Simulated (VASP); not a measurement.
# SnO2 (Pnnm) in VASP: further runs

The runs below take SnO2 through single point, with LDA.

Everything below comes from runs of VASP 6.6.1. Logs are shortened: lines on timing, memory, paths and dates and some standing lists are left out, and cuts for length are marked.

**1. The cell of the first run**

The typed cell holds 6 atoms: a = 4.650 Å, b = 4.653 Å, c = 3.286 Å, α = 90.00°, β = 90.00°, γ = 90.00°.

**2. Single point, LDA (strain -0.015 along x and y, +0.030 along z)**

Contents of INCAR:

```
ALGO = Normal
EDIFF = 1E-6
ENCUT = 1340
GGA = CA
GGA_COMPAT = F
ISIF = 2
ISMEAR = 0
LASPH = T
LCHARG = T
LELF = T
LREAL = F
LVHAR = T
LWAVE = F
NBANDS = 35
NELM = 120
PREC = Accurate
SIGMA = 0.05
```

Contents of KPOINTS:

```
k-points
0
Gamma
  6 6 8
```

Contents of POSCAR:

```
SnO2
1.0
    4.6504524040      0.0000000000      0.0000000000
    0.0000000000      4.6533827826      0.0000000000
    0.0000000000      0.0000000000      3.2857199819
Sn O
2 4
Direct
    0.5000000000      0.5000000000      0.5000000000
    0.0000000000      0.0000000000      0.0000000000
    0.3055669685      0.3065721192      0.0000000000
    0.8055669685      0.1934278808      0.5000000000
    0.1944330315      0.8065721192      0.5000000000
    0.6944330315      0.6934278808      0.0000000000
```

Potentials or basis: VASP PAW LDA potentials, release 64 (Sn_d, O_h).

Started as:

```
$ cat potpaw_LDA.64/Sn_d/POTCAR potpaw_LDA.64/O_h/POTCAR > POTCAR
$ mpirun -np 1 vasp_std > vasp.out
```

OUTCAR:

```text
EDIFF = 1E-6
   ENCUT = 1340
   GGA = CA
   ISIF = 2
   ISMEAR = 0
   LASPH = T
   LREAL = F
   NELM = 120
   PREC = Accurate

 ion  position               nearest neighbor table
   1  0.500  0.500  0.500-   4 2.01   5 2.01   3 2.08   6 2.08   3 2.08   6 2.08   2 3.68   2 3.68
                             2 3.68   2 3.68   2 3.68   2 3.68   2 3.68   2 3.68
   2  0.000  0.000  0.000-   3 2.01   6 2.01   5 2.08   4 2.08   4 2.08   5 2.08   1 3.68   1 3.68
                             1 3.68   1 3.68   1 3.68   1 3.68   1 3.68   1 3.68
   3  0.306  0.307  0.000-   2 2.01   1 2.08   1 2.08
   4  0.806  0.193  0.500-   1 2.01   2 2.08   2 2.08
   5  0.194  0.807  0.500-   1 2.01   2 2.08   2 2.08
   6  0.694  0.693  0.000-   2 2.01   1 2.08   1 2.08

  LATTYP: Found a simple orthorhombic cell.
 ALAT       =     3.2857199819
 B/A-ratio  =     1.4153526258
 C/A-ratio  =     1.4162444786

  Lattice vectors:

 A1 = (   0.0000000000,   0.0000000000,   3.2857199819)
 A2 = (   4.6504524040,   0.0000000000,   0.0000000000)
 A3 = (   0.0000000000,   4.6533827826,   0.0000000000)

Analysis of symmetry for initial positions (statically):
=====================================================================
 Subroutine PRICEL returns:
 Original cell was already a primitive cell.

 Routine SETGRP: Setting up the symmetry group for a
 simple orthorhombic supercell.

 Subroutine GETGRP returns: Found  8 space group operations
 (whereof  4 operations were pure point group operations)
 out of a pool of  8 trial point group operations.

The static configuration has the point symmetry C_2h.
 The point group associated with its full space group is D_2h.

Analysis of symmetry for dynamics (positions and initial velocities):
=====================================================================
 Subroutine PRICEL returns:
 Original cell was already a primitive cell.

 Routine SETGRP: Setting up the symmetry group for a
 simple orthorhombic supercell.

 Subroutine GETGRP returns: Found  8 space group operations
 (whereof  4 operations were pure point group operations)
 out of a pool of  8 trial point group operations.

The dynamic configuration has the point symmetry C_2h.
 The point group associated with its full space group is D_2h.

 Subroutine INISYM returns: Found  8 space group operations
 (whereof  4 operations are pure point group operations),
 and found     1 'primitive' translations

----------------------------------------------------------------------------------------

                                     Primitive cell

  volume of cell :      71.1041

  direct lattice vectors                    reciprocal lattice vectors
     4.650452404  0.000000000  0.000000000     0.215032843  0.000000000  0.000000000
     0.000000000  4.653382783  0.000000000     0.000000000  0.214897430  0.000000000
     0.000000000  0.000000000  3.285719982     0.000000000  0.000000000  0.304347298

  length of vectors
     4.650452404  4.653382783  3.285719982     0.215032843  0.214897430  0.304347298

  position of ions in fractional coordinates (direct lattice)
     0.500000000  0.500000000  0.500000000
     0.000000000  0.000000000  0.000000000
     0.305566969  0.306572119  0.000000000
     0.805566969  0.193427881  0.500000000
     0.194433031  0.806572119  0.500000000
     0.694433031  0.693427881  0.000000000

  ion indices of the primitive-cell ions
   primitive index   ion index
                 1           1
                 2           2
                 3           3
                 4           4
                 5           5
                 6           6

----------------------------------------------------------------------------------------

 KPOINTS: k-points

Automatic generation of k-mesh.
 Grid dimensions read from file:
 generate k-points for:    6    6    8

 Generating k-lattice:

  Cartesian coordinates                     Fractional coordinates (reciprocal lattice)
     0.035838807  0.000000000  0.000000000     0.166666667  0.000000000  0.000000000
     0.000000000  0.035816238  0.000000000     0.000000000  0.166666667  0.000000000
     0.000000000  0.000000000  0.038043412     0.000000000  0.000000000  0.125000000

  Length of vectors
     0.035838807  0.035816238  0.038043412

  Shift w.r.t. Gamma in fractional coordinates (k-lattice)
     0.000000000  0.000000000  0.000000000

 Subroutine IBZKPT returns following result:
 ===========================================

 Found     80 irreducible k-points:

 Following reciprocal coordinates:
            Coordinates               Weight
  0.000000  0.000000  0.000000      1.000000
  0.166667  0.000000  0.000000      2.000000
  0.333333  0.000000  0.000000      2.000000
  0.500000  0.000000  0.000000      1.000000
  0.000000  0.166667  0.000000      2.000000
  0.166667  0.166667  0.000000      4.000000
[... 16 lines left out ...]
  0.333333  0.166667  0.125000      8.000000
  0.500000  0.166667  0.125000      4.000000
 [... further k-points ...]
   k-points           NKPTS =     80   k-points in BZ     NKDIM =     80   number of bands    NBANDS=     35
   number of dos      NEDOS =    301   number of ions     NIONS =      6
   total plane-waves  NPLWV = 125440
   dimension x,y,z NGX =    56 NGY =   56 NGZ =   40
   dimension x,y,z NGXF=   112 NGYF=  112 NGZF=   80
   ions per type =               2   4
   NGX,Y,Z   is equivalent  to a cutoff of  20.02, 20.01, 20.24 a.u.
   NGXF,Y,Z  is equivalent  to a cutoff of  40.04, 40.01, 40.48 a.u.
 SYSTEM =  unknown system
   PREC   = accura    normal or accurate (medium, high low for compatibility)
   ISTART =      0    job   : 0-new  1-cont  2-samecut
   ICHARG =      2    charge: 1-file 2-atom 10-const
   ISPIN  =      1    spin polarized calculation?
   LNONCOLLINEAR =      F non collinear calculations
   LSORBIT =      F    spin-orbit coupling
   LASPH  =      T    aspherical Exc in radial PAW
   ENCUT  = 1340.0 eV  98.49 Ry    9.92 a.u.  13.88 13.89  9.81*2*pi/ulx,y,z
   NELM   =    120;   NELMIN=  2; NELMDL= -5     # of ELM steps
   EDIFF  = 0.1E-05   stopping-criterion for ELM
   LREAL  =      F    real-space projection
   EDIFFG = 0.1E-04   stopping-criterion for IOM
   NSW    =      0    number of steps for IOM
   IBRION =     -1    ionic relax: 0-MD 1-quasi-New 2-CG
   NFREE  =      0    steps in history (QN), initial steepest desc. (CG)
   ISIF   =      2    stress and relaxation
   ISYM   =      2    0-nonsym 1-usesym 2-fastsym
   POTIM  = 0.5000    time-step for ionic-motion
   TEBEG  =    0.0;   TEEND  =   0.0 temperature during run
   PSTRESS=    0.0 pullay stress
   NELECT =      52.0000    total number of electrons
   NUPDOWN=      -1.0000    fix difference up-down
   EMIN   =  10.00;   EMAX   =-10.00  energy-range for DOS
   EFERMI =   0.00;   METHOD = LEGACY
   ISMEAR =     0;   SIGMA  =   0.05  broadening in eV -4-tet -1-fermi 0-gaus
   EFERMI_NEDOS =   21; number of points for ismear=-14 and -15
   IALGO  =     38    algorithm
   IMIX   =      4    mixing-type and parameters
     AMIX     =   0.40;   BMIX     =  1.00
     AMIX_MAG =   1.60;   BMIX_MAG =  1.00
  volume/ion in A,a.u.               =      11.85        79.97
  Fermi-wavevector in a.u.,A,eV,Ry     =   1.474952  2.787254 29.599232  2.175482
  Thomas-Fermi vector in A             =   2.589660
   LORBIT       =      0    0 simple, 1 ext, 2 COOP (PROOUT), +10 PAW based schemes
   GGA     = CA    functional components
   LHFCALC =     F    Hartree Fock is set to
   AEXX    =    0.0000 exact exchange contribution
   IVDW    =     0    specifies the selected vdW correction
   LEPSILON=     F    determine dielectric tensor
   LRPA    =     F    only Hartree local field effects (RPA)
 non-spin polarized calculation
 Gauss-broadening in eV      SIGMA  =   0.05
  energy-cutoff  :     1340.00
  volume of cell :       71.10
 maximum number of plane-waves:      7954
 NGX is ok and might be reduce to    56

 number of electron      52.0000004 magnetization

 Free energy of the ion-electron system (eV)
  ---------------------------------------------------
  ext. energy  EPLUGINS =         0.00000000
  ---------------------------------------------------
  free energy    TOTEN  =       -42.26482420 eV

  energy without entropy =      -42.26482420  energy(sigma->0) =      -42.26482420

 E-fermi :   6.6521     XC(G=0): -11.8572

 val. band max:        6.3694732924   @ k =   0.0000   0.0000   0.0000
 cond. band min:       7.4609404979   @ k =   0.0000   0.0000   0.0000
 fundamental gap:      1.0914672054
 Fermi energy:         6.6521415842

 k-point     1 :       0.0000    0.0000    0.0000
  band No.  band energies     occupation
      1     -14.6057      2.00000
      2     -13.7416      2.00000
      3     -13.5733      2.00000
      4     -13.5678      2.00000
      5     -13.5517      2.00000
      6     -13.5515      2.00000
[... 27 lines left out ...]
     34      18.6977      0.00000
     35      18.8948      0.00000

 k-point     2 :       0.1667    0.0000    0.0000
  band No.  band energies     occupation
      1     -14.5606      2.00000
      2     -13.7993      2.00000
      3     -13.5895      2.00000
      4     -13.5744      2.00000
      5     -13.5493      2.00000
      6     -13.5490      2.00000
[... 27 lines left out ...]
     34      18.7903      0.00000
     35      18.9164      0.00000

 k-point     3 :       0.3333    0.0000    0.0000
  band No.  band energies     occupation
      1     -14.4293      2.00000
      2     -13.9895      2.00000
      3     -13.5948      2.00000
      4     -13.5781      2.00000
      5     -13.5443      2.00000
      6     -13.5439      2.00000
[... 27 lines left out ...]
     34      18.7404      0.00000
     35      18.7807      0.00000

 k-point     4 :       0.5000    0.0000    0.0000
  band No.  band energies     occupation
      1     -14.2266      2.00000
      2     -14.2266      2.00000
      3     -13.5855      2.00000
      4     -13.5855      2.00000
      5     -13.5415      2.00000
      6     -13.5415      2.00000
[... 27 lines left out ...]
     34      18.3129      0.00000
     35      18.7674      0.00000

 k-point     5 :       0.0000    0.1667    0.0000
  band No.  band energies     occupation
      1     -14.5606      2.00000
      2     -13.7993      2.00000
      3     -13.5895      2.00000
      4     -13.5744      2.00000
      5     -13.5492      2.00000
      6     -13.5492      2.00000
[... 638 lines left out ...]
 k-point    22 :       0.1667    0.1667    0.1250
  band No.  band energies     occupation
      1     -14.4717      2.00000
      2     -13.8832      2.00000
      3     -13.6717      2.00000
      4     -13.6485      2.00000
      5     -13.5448      2.00000
      6     -13.5114      2.00000
[... 27 lines left out ...]
     34      18.5960      0.00000
     35      18.7471      0.00000

 k-point    23 :       0.3333    0.1667    0.1250
  band No.  band energies     occupation
      1     -14.3784      2.00000
      2     -14.0494      2.00000
      3     -13.6712      2.00000
      4     -13.6571      2.00000
      5     -13.5324      2.00000
      6     -13.5029      2.00000
[... 27 lines left out ...]
     34      18.5360      0.00000
     35      18.7535      0.00000

 k-point    24 :       0.5000    0.1667    0.1250
  band No.  band energies     occupation
      1     -14.2300      2.00000
      2     -14.2300      2.00000
      3     -13.6660      2.00000
      4     -13.6660      2.00000
      5     -13.5148      2.00000
      6     -13.5148      2.00000
[... 27 lines left out ...]
     34      18.4401      0.00000
     35      18.7628      0.00000

 [... further k-points ...]

------------------------ aborting loop because EDIFF is reached ----------------------------------------

  FORCE on cell =-STRESS in cart. coord.  units (eV):
  Direction    XX          YY          ZZ          XY          YZ          ZX
  --------------------------------------------------------------------------------------
  -------------------------------------------------------------------------------------
  Total        1.1820780      1.1808122     -3.0060685      0.0000000      0.0000000      0.0000000
  in kB       26.6355821     26.6070586    -67.7352799      0.0000000      0.0000000      0.0000000
  external PRESSURE =      -4.8308797 kB  Pullay stress =       0.0000000 kB

 VOLUME and BASIS-vectors are now :
 -----------------------------------------------------------------------------
  energy-cutoff  :     1340.00
  volume of cell :       71.10
      direct lattice vectors                 reciprocal lattice vectors
     4.650452404  0.000000000  0.000000000     0.215032843  0.000000000  0.000000000
     0.000000000  4.653382783  0.000000000     0.000000000  0.214897430  0.000000000
     0.000000000  0.000000000  3.285719982     0.000000000  0.000000000  0.304347298

 POSITION                                       TOTAL-FORCE (eV/Angst)
 -----------------------------------------------------------------------------------
      2.32523      2.32669      1.64286         0.000000      0.000000      0.000000
      0.00000      0.00000      0.00000         0.000000      0.000000      0.000000
      1.42102      1.42660      0.00000         0.121013      0.118766     -0.000000
      3.74625      0.90009      1.64286         0.121013     -0.118766      0.000000
      0.90420      3.75329      1.64286        -0.121013      0.118766      0.000000
      3.22943      3.22679      0.00000        -0.121013     -0.118766      0.000000
 -----------------------------------------------------------------------------------
    total drift:                               -0.000000     -0.000000      0.000000

  FREE ENERGIE OF THE ION-ELECTRON SYSTEM (eV)
  ---------------------------------------------------
  free  energy   TOTEN  =       -42.2648241995 eV

  energy  without entropy=      -42.2648241995  energy(sigma->0) =      -42.26482420
```

Run time: 11 min. Hardware: 1 thread of Intel Xeon Platinum 8488C (Sapphire Rapids), shared host; peak memory 0.73 GiB.

Results:

- Free energy: -42.2648 eV
- Pressure: -0.5 GPa
- Largest force: 0.170 eV/Å
- Band gap on the k mesh: 1.09 eV

Forces on the atoms (eV/Å):
```
Sn   0.000  0.000  0.000
Sn   0.000  0.000  0.000
O    0.121  0.119  0.000
O    0.121 -0.119  0.000
O   -0.121  0.119  0.000
O   -0.121 -0.119  0.000
```

Levels at points of the mesh, in eV from the valence-band top:
```csv
k point,band 24,band 25,band 26,band 27,band 28,band 29
"(0.00, 0.00, 0.00)",-0.74,-0.74,0.00,1.09,5.59,5.79
"(0.50, 0.00, 0.00)",-1.29,-0.60,-0.60,4.33,4.33,6.55
"(0.00, 0.50, 0.00)",-1.29,-0.60,-0.60,4.34,4.34,6.57
"(0.50, 0.50, 0.00)",-1.45,-0.80,-0.80,4.62,4.62,7.16
"(0.00, 0.00, 0.50)",-1.73,-1.25,-1.25,6.02,6.02,9.66
"(0.50, 0.00, 0.50)",-1.08,-0.60,-0.60,6.37,6.37,8.14
"(0.00, 0.50, 0.50)",-1.08,-0.60,-0.60,6.37,6.37,8.13
"(0.50, 0.50, 0.50)",-0.92,-0.76,-0.76,4.77,4.77,8.70
```

Caveat: the cell differs from its parent crystal (strain -0.015 along x and y, +0.030 along z); the stress differs along the axes, from -7 to 3 GPa; spin-orbit coupling is left out, which moves the levels of the heavy elements.

**3. Single point, LDA (strain +0.000 along x and y, -0.030 along z)**

INCAR: that of step 2 with these lines changed.

```diff
@@ -8,6 +8,4 @@
 LASPH = T
-LCHARG = T
-LELF = T
+LCHARG = F
 LREAL = F
-LVHAR = T
 LWAVE = F
```

KPOINTS is that of step 2.

POSCAR: that of step 2 with these lines changed.

```diff
@@ -2,5 +2,5 @@
 1.0
-    4.6504524040      0.0000000000      0.0000000000
-    0.0000000000      4.6533827826      0.0000000000
-    0.0000000000      0.0000000000      3.2857199819
+    4.7212714761      0.0000000000      0.0000000000
+    0.0000000000      4.7242464798      0.0000000000
+    0.0000000000      0.0000000000      3.0943188179
 Sn O
```

Potentials or basis: VASP PAW LDA potentials, release 64 (Sn_d, O_h).

Started as:

```
$ cat potpaw_LDA.64/Sn_d/POTCAR potpaw_LDA.64/O_h/POTCAR > POTCAR
$ mpirun -np 1 vasp_std > vasp.out
```

Wall time 7.9 min (1 thread of Intel Xeon Platinum 8488C (Sapphire Rapids), shared host); peak memory 0.7 GiB.

It converged, with:

```yaml
Free_energy: -42.2088 eV
Pressure: 9.6 GPa
Largest_force: 0.302 eV/Å
Band_gap_on_the_k_mesh: 1.67 eV
```

Forces in eV/Å, atoms in the order of the input:
```
Sn   0.000  0.000  0.000
Sn   0.000  0.000  0.000
O   -0.213 -0.213  0.000
O   -0.213  0.213  0.000
O    0.213 -0.213  0.000
O    0.213  0.213  0.000
```

Stress tensor (GPa, compression positive):
```
 6.13  0.00  0.00
 0.00  6.12  0.00
 0.00  0.00 16.50
```

Levels at points of the mesh, in eV from the valence-band top:
| k point | band 23 | band 24 | band 25 | band 26 | band 27 | band 28 | band 29 | band 30 |
| --- | --- | --- | --- | --- | --- | --- | --- | --- |
| (0.00, 0.00, 0.00) | -1.17 | -0.88 | -0.88 | 0.00 | 1.67 | 6.48 | 6.49 | 6.56 |
| (0.50, 0.00, 0.00) | -1.14 | -1.14 | -0.70 | -0.70 | 4.74 | 4.74 | 7.24 | 7.24 |
| (0.00, 0.50, 0.00) | -1.14 | -1.14 | -0.71 | -0.71 | 4.74 | 4.74 | 7.26 | 7.26 |
| (0.50, 0.50, 0.00) | -1.24 | -1.24 | -1.01 | -1.01 | 5.21 | 5.21 | 7.71 | 7.71 |
| (0.00, 0.00, 0.50) | -1.80 | -1.80 | -1.34 | -1.34 | 6.50 | 6.50 | 9.69 | 9.69 |
| (0.50, 0.00, 0.50) | -1.22 | -1.22 | -0.74 | -0.74 | 6.75 | 6.75 | 8.00 | 8.00 |
| (0.00, 0.50, 0.50) | -1.23 | -1.23 | -0.74 | -0.74 | 6.75 | 6.75 | 8.00 | 8.00 |
| (0.50, 0.50, 0.50) | -1.05 | -1.05 | -0.94 | -0.94 | 5.03 | 5.03 | 8.79 | 8.79 |

Caveat: the cell differs from its parent crystal (strain +0.000 along x and y, -0.030 along z); the stress differs along the axes, from 6 to 17 GPa; spin-orbit coupling is left out, which moves the levels of the heavy elements.
